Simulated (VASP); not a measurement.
# CdTe (F-43m) in VASP: notebook

The runs below take CdTe through single point, relaxation of cell and atoms, with PBE.

Everything below comes from runs of VASP 6.6.1. Logs are shortened: lines on timing, memory, paths and dates and some standing lists are left out, and cuts for length are marked.

### Step 1. The cell of the first run

Symmetry: F-43m, No. 216, cubic system. Conventional cell: a = 6.619 Å, b = 6.619 Å, c = 6.619 Å, α = 90.00°, β = 90.00°, γ = 90.00°. Within 3.8 Å of Cd (site symmetry -43m) lie 4 Te at 2.87 Å. Te (site symmetry -43m) has 4 Cd at 2.87 Å within 3.8 Å.

### Step 2. Single point, PBE

INCAR

```
  PREC = Accurate
  ENCUT = 500
  EDIFF = 1E-6
  ISMEAR = 0
  SIGMA = 0.02
  LREAL = F
  LASPH = T
  NELM = 120
  ALGO = Normal
  ISIF = 2
  LWAVE = F
  LCHARG = F
  GGA = PE
  NBANDS = 16
  GGA_COMPAT = F
```

KPOINTS

```
regular mesh
0
Gamma
  10 10 10
```

POSCAR

```
CdTe
1.0
    0.0000000000      3.3094718649      3.3094718649
    3.3094718649      0.0000000000      3.3094718649
    3.3094718649      3.3094718649      0.0000000000
Cd Te
1 1
Direct
    0.0000000000      0.0000000000      0.0000000000
    0.2500000000      0.2500000000      0.2500000000
```

Potentials or basis: VASP PAW PBE potentials, release 64 (Cd, Te).

The run is started by

```bash
$ cat potpaw_PBE.64/Cd/POTCAR potpaw_PBE.64/Te/POTCAR > POTCAR
$ mpirun -np 1 vasp_std > vasp.out
```

OUTCAR:

```text
PREC = Accurate
   ENCUT = 500
   EDIFF = 1E-6
   ISMEAR = 0
   LREAL = F
   LASPH = T
   NELM = 120
   ISIF = 2
   GGA = PE

 ion  position               nearest neighbor table
   1  0.000  0.000  0.000-   2 2.87   2 2.87   2 2.87   2 2.87
   2  0.250  0.250  0.250-   1 2.87   1 2.87   1 2.87   1 2.87

  LATTYP: Found a face centered cubic cell.
 ALAT       =     6.6189437298

  Lattice vectors:

 A1 = (   0.0000000000,   3.3094718649,   3.3094718649)
 A2 = (   3.3094718649,   0.0000000000,   3.3094718649)
 A3 = (   3.3094718649,   3.3094718649,   0.0000000000)

Analysis of symmetry for initial positions (statically):
=====================================================================
 Subroutine PRICEL returns:
 Original cell was already a primitive cell.

 Routine SETGRP: Setting up the symmetry group for a
 face centered cubic supercell.

 Subroutine GETGRP returns: Found 24 space group operations
 (whereof 24 operations were pure point group operations)
 out of a pool of 48 trial point group operations.

The static configuration has the point symmetry T_d .

Analysis of symmetry for dynamics (positions and initial velocities):
=====================================================================
 Subroutine PRICEL returns:
 Original cell was already a primitive cell.

 Routine SETGRP: Setting up the symmetry group for a
 face centered cubic supercell.

 Subroutine GETGRP returns: Found 24 space group operations
 (whereof 24 operations were pure point group operations)
 out of a pool of 48 trial point group operations.

The dynamic configuration has the point symmetry T_d .

 Subroutine INISYM returns: Found 24 space group operations
 (whereof 24 operations are pure point group operations),
 and found     1 'primitive' translations

----------------------------------------------------------------------------------------

                                     Primitive cell

  volume of cell :      72.4947

  direct lattice vectors                    reciprocal lattice vectors
     0.000000000  3.309471865  3.309471865    -0.151081508  0.151081508  0.151081508
     3.309471865  0.000000000  3.309471865     0.151081508 -0.151081508  0.151081508
     3.309471865  3.309471865  0.000000000     0.151081508  0.151081508 -0.151081508

  length of vectors
     4.680299996  4.680299996  4.680299996     0.261680848  0.261680848  0.261680848

  position of ions in fractional coordinates (direct lattice)
     0.000000000  0.000000000  0.000000000
     0.250000000  0.250000000  0.250000000

  ion indices of the primitive-cell ions
   primitive index   ion index
                 1           1
                 2           2

----------------------------------------------------------------------------------------

 KPOINTS: regular mesh

Automatic generation of k-mesh.
 Grid dimensions read from file:
 generate k-points for:   10   10   10

 Generating k-lattice:

  Cartesian coordinates                     Fractional coordinates (reciprocal lattice)
    -0.015108151  0.015108151  0.015108151     0.100000000  0.000000000  0.000000000
     0.015108151 -0.015108151  0.015108151     0.000000000  0.100000000  0.000000000
     0.015108151  0.015108151 -0.015108151     0.000000000  0.000000000  0.100000000

  Length of vectors
     0.026168085  0.026168085  0.026168085

  Shift w.r.t. Gamma in fractional coordinates (k-lattice)
     0.000000000  0.000000000  0.000000000

 Subroutine IBZKPT returns following result:
 ===========================================

 Found     47 irreducible k-points:

 Following reciprocal coordinates:
            Coordinates               Weight
  0.000000  0.000000  0.000000      1.000000
  0.100000  0.000000  0.000000      8.000000
  0.200000  0.000000  0.000000      8.000000
  0.300000  0.000000  0.000000      8.000000
  0.400000  0.000000  0.000000      8.000000
  0.500000  0.000000  0.000000      4.000000
[... 16 lines left out ...]
  0.300000  0.300000  0.000000      6.000000
  0.400000  0.300000  0.000000     24.000000
 [... further k-points ...]
   k-points           NKPTS =     47   k-points in BZ     NKDIM =     47   number of bands    NBANDS=     16
   number of dos      NEDOS =    301   number of ions     NIONS =      2
   total plane-waves  NPLWV =  46656
   dimension x,y,z NGX =    36 NGY =   36 NGZ =   36
   dimension x,y,z NGXF=    72 NGYF=   72 NGZF=   72
   ions per type =               1   1
   NGX,Y,Z   is equivalent  to a cutoff of  12.79, 12.79, 12.79 a.u.
   NGXF,Y,Z  is equivalent  to a cutoff of  25.57, 25.57, 25.57 a.u.
 SYSTEM =  unknown system
   PREC   = accura    normal or accurate (medium, high low for compatibility)
   ISTART =      0    job   : 0-new  1-cont  2-samecut
   ICHARG =      2    charge: 1-file 2-atom 10-const
   ISPIN  =      1    spin polarized calculation?
   LNONCOLLINEAR =      F non collinear calculations
   LSORBIT =      F    spin-orbit coupling
   LASPH  =      T    aspherical Exc in radial PAW
   ENCUT  =  500.0 eV  36.75 Ry    6.06 a.u.   8.53  8.53  8.53*2*pi/ulx,y,z
   NELM   =    120;   NELMIN=  2; NELMDL= -5     # of ELM steps
   EDIFF  = 0.1E-05   stopping-criterion for ELM
   LREAL  =      F    real-space projection
[... 7 lines left out ...]
   TEBEG  =    0.0;   TEEND  =   0.0 temperature during run
   PSTRESS=    0.0 pullay stress
   NELECT =      18.0000    total number of electrons
   NUPDOWN=      -1.0000    fix difference up-down
   EMIN   =  10.00;   EMAX   =-10.00  energy-range for DOS
   EFERMI =   0.00;   METHOD = LEGACY
   ISMEAR =     0;   SIGMA  =   0.02  broadening in eV -4-tet -1-fermi 0-gaus
   EFERMI_NEDOS =   21; number of points for ismear=-14 and -15
   IALGO  =     38    algorithm
   IMIX   =      4    mixing-type and parameters
     AMIX     =   0.40;   BMIX     =  1.00
     AMIX_MAG =   1.60;   BMIX_MAG =  1.00
  volume/ion in A,a.u.               =      36.25       244.61
  Fermi-wavevector in a.u.,A,eV,Ry     =   1.028956  1.944446 14.405186  1.058751
  Thomas-Fermi vector in A             =   2.162979
   LORBIT       =      0    0 simple, 1 ext, 2 COOP (PROOUT), +10 PAW based schemes
   GGA     = PE    functional components
   LHFCALC =     F    Hartree Fock is set to
   AEXX    =    0.0000 exact exchange contribution
   IVDW    =     0    specifies the selected vdW correction
   LEPSILON=     F    determine dielectric tensor
   LRPA    =     F    only Hartree local field effects (RPA)
 non-spin polarized calculation
 Gauss-broadening in eV      SIGMA  =   0.02
  energy-cutoff  :      500.00
  volume of cell :       72.49
 maximum number of plane-waves:      1856
 NGX is ok and might be reduce to    36

 number of electron      18.0000006 magnetization

 Free energy of the ion-electron system (eV)
  ---------------------------------------------------
  ext. energy  EPLUGINS =         0.00000000
  ---------------------------------------------------
  free energy    TOTEN  =        -4.81279303 eV

  energy without entropy =       -4.81279303  energy(sigma->0) =       -4.81279303

 E-fermi :   1.9028     XC(G=0):  -8.3080

 val. band max:        1.7935928101   @ k =   0.0000   0.0000   0.0000
 cond. band min:       2.3758458458   @ k =   0.0000   0.0000   0.0000
 fundamental gap:      0.5822530357
 Fermi energy:         1.9027954496

 k-point     1 :       0.0000    0.0000    0.0000
  band No.  band energies     occupation
      1      -9.0388      2.00000
      2      -6.2938      2.00000
      3      -6.2938      2.00000
      4      -6.2938      2.00000
      5      -6.0772      2.00000
      6      -6.0772      2.00000
[... 8 lines left out ...]
     15      11.0402      0.00000
     16      11.0402      0.00000

 k-point     2 :       0.1000    0.0000    0.0000
  band No.  band energies     occupation
      1      -9.0061      2.00000
      2      -6.2878      2.00000
      3      -6.2878      2.00000
      4      -6.2669      2.00000
      5      -6.0777      2.00000
      6      -6.0777      2.00000
[... 8 lines left out ...]
     15      10.5321      0.00000
     16      10.5321      0.00000

 k-point     3 :       0.2000    0.0000    0.0000
  band No.  band energies     occupation
      1      -8.9204      2.00000
      2      -6.2728      2.00000
      3      -6.2728      2.00000
      4      -6.1811      2.00000
      5      -6.0779      2.00000
      6      -6.0779      2.00000
[... 8 lines left out ...]
     15      10.1690      0.00000
     16      10.2004      0.00000

 k-point     4 :       0.3000    0.0000    0.0000
  band No.  band energies     occupation
      1      -8.8149      2.00000
      2      -6.2562      2.00000
      3      -6.2562      2.00000
      4      -6.0759      2.00000
      5      -6.0759      2.00000
      6      -6.0330      2.00000
[... 8 lines left out ...]
     15      10.3904      0.00000
     16      10.3904      0.00000

 k-point     5 :       0.4000    0.0000    0.0000
  band No.  band energies     occupation
      1      -8.7308      2.00000
      2      -6.2449      2.00000
      3      -6.2449      2.00000
      4      -6.0718      2.00000
      5      -6.0718      2.00000
      6      -5.8597      2.00000
[... 8 lines left out ...]
     15      11.1773      0.00000
     16      11.1773      0.00000

 k-point     6 :       0.5000    0.0000    0.0000
  band No.  band energies     occupation
      1      -8.6993      2.00000
      2      -6.2412      2.00000
      3      -6.2412      2.00000
      4      -6.0696      2.00000
      5      -6.0696      2.00000
      6      -5.7738      2.00000
[... 8 lines left out ...]
     15      11.9472      0.00000
     16      11.9472      0.00000
[... 267 lines left out ...]
 k-point    21 :      -0.3000    0.2000    0.0000
  band No.  band energies     occupation
      1      -8.7013      2.00000
      2      -6.2293      2.00000
      3      -6.2272      2.00000
      4      -6.0817      2.00000
      5      -6.0802      2.00000
      6      -5.8251      2.00000
[... 8 lines left out ...]
     15      11.0522      0.00000
     16      12.2591      0.00000

 k-point    22 :      -0.2000    0.2000    0.0000
  band No.  band energies     occupation
      1      -8.7796      2.00000
      2      -6.2483      2.00000
      3      -6.2378      2.00000
      4      -6.0851      2.00000
      5      -6.0842      2.00000
      6      -5.9799      2.00000
[... 8 lines left out ...]
     15      11.2036      0.00000
     16      11.8662      0.00000

 k-point    23 :       0.3000    0.3000    0.0000
  band No.  band energies     occupation
      1      -8.7435      2.00000
      2      -6.2090      2.00000
      3      -6.2090      2.00000
      4      -6.1426      2.00000
      5      -6.0604      2.00000
      6      -5.9645      2.00000
[... 8 lines left out ...]
     15      11.7826      0.00000
     16      13.0198      0.00000

 k-point    24 :       0.4000    0.3000    0.0000
  band No.  band energies     occupation
      1      -8.6788      2.00000
      2      -6.1984      2.00000
      3      -6.1923      2.00000
      4      -6.1362      2.00000
      5      -6.0581      2.00000
      6      -5.8415      2.00000
[... 8 lines left out ...]
     15      12.1617      0.00000
     16      13.2131      0.00000

 [... further k-points ...]
[... 5 lines left out ...]
  --------------------------------------------------------------------------------------
  -------------------------------------------------------------------------------------
  Total        0.0457097      0.0457097      0.0457097      0.0000000     -0.0000000      0.0000000
  in kB        1.0102131      1.0102131      1.0102131      0.0000000     -0.0000000      0.0000000
  external PRESSURE =       1.0102131 kB  Pullay stress =       0.0000000 kB

 VOLUME and BASIS-vectors are now :
 -----------------------------------------------------------------------------
  energy-cutoff  :      500.00
  volume of cell :       72.49
      direct lattice vectors                 reciprocal lattice vectors
     0.000000000  3.309471865  3.309471865    -0.151081508  0.151081508  0.151081508
     3.309471865  0.000000000  3.309471865     0.151081508 -0.151081508  0.151081508
     3.309471865  3.309471865  0.000000000     0.151081508  0.151081508 -0.151081508

 POSITION                                       TOTAL-FORCE (eV/Angst)
 -----------------------------------------------------------------------------------
      0.00000      0.00000      0.00000         0.000000     -0.000000      0.000000
      1.65474      1.65474      1.65474         0.000000      0.000000     -0.000000
 -----------------------------------------------------------------------------------
    total drift:                                0.000000      0.000000     -0.000000

  FREE ENERGIE OF THE ION-ELECTRON SYSTEM (eV)
  ---------------------------------------------------
  free  energy   TOTEN  =        -4.8127930344 eV

  energy  without entropy=       -4.8127930344  energy(sigma->0) =       -4.81279303
```

It took 35 s on 1 thread of Intel Xeon (Emerald Rapids), shared host; peak memory 0.23 GiB.

Results:

```yaml
Free_energy: -4.8128 eV
Pressure: 0.1 GPa
Band_gap_on_the_k_mesh: 0.58 eV
```

Levels at points of the mesh, in eV from the valence-band top:
| k point | band 6 | band 7 | band 8 | band 9 | band 10 | band 11 | band 12 | band 13 |
| --- | --- | --- | --- | --- | --- | --- | --- | --- |
| (0.00, 0.00, 0.00) | -7.87 | 0.00 | 0.00 | 0.00 | 0.58 | 4.64 | 4.64 | 4.64 |
| (0.50, 0.00, 0.00) | -7.57 | -4.08 | -0.69 | -0.69 | 1.75 | 5.21 | 5.21 | 7.01 |
| (0.50, 0.50, 0.00) | -7.45 | -4.01 | -1.66 | -1.66 | 2.67 | 2.74 | 8.51 | 8.81 |

Caveat: semilocal functionals underestimate gaps, and a narrow one can read as zero; spin-orbit coupling is left out, which moves the levels of the heavy elements.

(Continued in part 2 of 2.)
